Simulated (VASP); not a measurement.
Here is a VASP 6.6.1 calculation.

The input INCAR:

```
ALGO = Normal ; EDIFF = 1E-6
ENCUT = 600 ; GGA = PE
GGA_COMPAT = False ; ISIF = 2
ISMEAR = 0 ; LASPH = True
LCHARG = False ; LREAL = False
LWAVE = False ; NBANDS = 19
NELM = 120 ; PREC = Accurate
SIGMA = 0.01
```

KPOINTS

```
k-points
0
Gamma
  6 6 6
```

File POSCAR:

```
ZrO2
1.0
    0.0000000000      2.5192664499      2.5543047192
    2.5192664499      0.0000000000      2.5543047192
    2.5192664499      2.5192664499      0.0000000000
Zr O
1 2
Direct
    0.0000000000      0.0000000000      0.0000000000
    0.2500000000      0.2500000000      0.2500000000
    0.7500000000      0.7500000000      0.7500000000
```

Potentials or basis: VASP PAW PBE potentials, release 64 (Zr_sv, O).

The run is started by

```console
$ cat potpaw_PBE.64/Zr_sv/POTCAR potpaw_PBE.64/O/POTCAR > POTCAR
$ mpirun -np 1 vasp_std > vasp.out
```

Estimate the pressure.

8.2 GPa.

Estimate the band gap on the k mesh.

3.28 eV (least direct gap 3.80 eV).

Stress tensor (GPa, compression positive):
```
10.22  0.00  0.00
 0.00 10.22  0.00
 0.00  0.00  4.06
```

Caveat: the cell differs from its parent crystal (epitaxial xy strain -1.0%); the cell stands under pressure. A k mesh can miss the band edges.

Run time: the PBE single point behind this (3 atoms in its input) needed 16 s on one MPI rank of AMD EPYC 9R45 (Zen 5). The host was shared with other jobs, which can slow a run.
